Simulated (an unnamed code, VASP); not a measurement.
## One calculation of Nb, two programs

```
Nb
1.0
     0.00000    2.11500    2.11500
     1.95637    0.00000    2.11500
     1.95637    2.11500    0.00000
Nb
1
Direct
  0.00000 0.00000 0.00000
```

Change from the starting cell: strain -0.0750 x Voigt [1, 0, 0, 0, 0, 0], atoms carried along.

Alike in both runs: task single point; functional r2SCAN; k mesh 20 × 20 × 20; occupations gaussian, width 0.15 eV; no spin polarisation.

|  | VASP | unnamed code |
| --- | --- | --- |
| version | VASP 6.6.1 | unnamed code |
| potentials or method | VASP PAW PBE potentials, release 64 (Nb_sv) | scalar-relativistic, plane waves, PAW |
| plane-wave cutoff (eV) | 520 | 500 |
| valence electrons in the cell | 13 | 13 |

```csv
,VASP,unnamed code,unnamed code less VASP
gap on the k mesh at the Fermi level (eV),none,none,-
pressure (GPa),10.7,10.9,+0.22
"traceless stress, the component that is largest in VASP (GPa)",-13.75,-13.80,-0.049
```

VASP's potentials were made for PBE, not for r2SCAN. A gap of «none» marks a metal or a gap that the smearing closes.

Cost of the runs:

- unnamed code: 16 s of wall time on 1 thread of an Arm Neoverse V2, started by `dft run input.yaml --threads 1 --pin off --max-ram 2560MiB --backend cpu --events-out ev --progress --plain --runs-dir out`.

Each run was timed once on a host shared with other jobs, which can slow it. A run may also have computed things that aren't shown. The unnamed code was a development build. These times show the scale of the cost.
